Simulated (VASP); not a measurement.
Here is a VASP 6.6.1 calculation.

The input INCAR:

```
SYSTEM = CsCl
  PREC = Accurate
  ENCUT = 500
  EDIFF = 1E-6
  ISMEAR = 1
  SIGMA = 0.0818
  LREAL = .FALSE.
  LASPH = .TRUE.
  NELM = 120
  ALGO = Normal
  ISIF = 2
  LWAVE = .FALSE.
  LCHARG = .FALSE.
  GGA = PE
  NBANDS = 15
  GGA_COMPAT = .FALSE.
```

File KPOINTS:

```
regular mesh
0
G
  6 6 6
  0 0 0
```

The input POSCAR:

```
CsCl
1.0
    0.0000000000      3.5379263361      3.5379263361
    3.5379263361      0.0000000000      3.5379263361
    3.5379263361      3.5379263361      0.0000000000
Cs Cl
1 1
Direct
    0.0000000000      0.0000000000      0.0000000000
    0.5000000000      0.5000000000      0.5000000000
```

Potentials or basis: VASP PAW PBE potentials, release 64 (Cs_sv, Cl).

The run is started by

```bash
$ cat potpaw_PBE.64/Cs_sv/POTCAR potpaw_PBE.64/Cl/POTCAR > POTCAR
$ mpirun -np 1 vasp_std > vasp.out
```

Task: What does it give for the band gap on the k mesh?

Result: 4.83 eV (least direct gap 4.84 eV).

Task: Predict the pressure.

Result: 0.0 GPa.

Caveat: spin-orbit coupling is left out, which moves the levels of the heavy elements.

The PBE single point behind this (2 atoms in its input) took 35 s of wall time on one MPI rank of Intel Xeon 8259CL. The host was shared, so the time is rough.
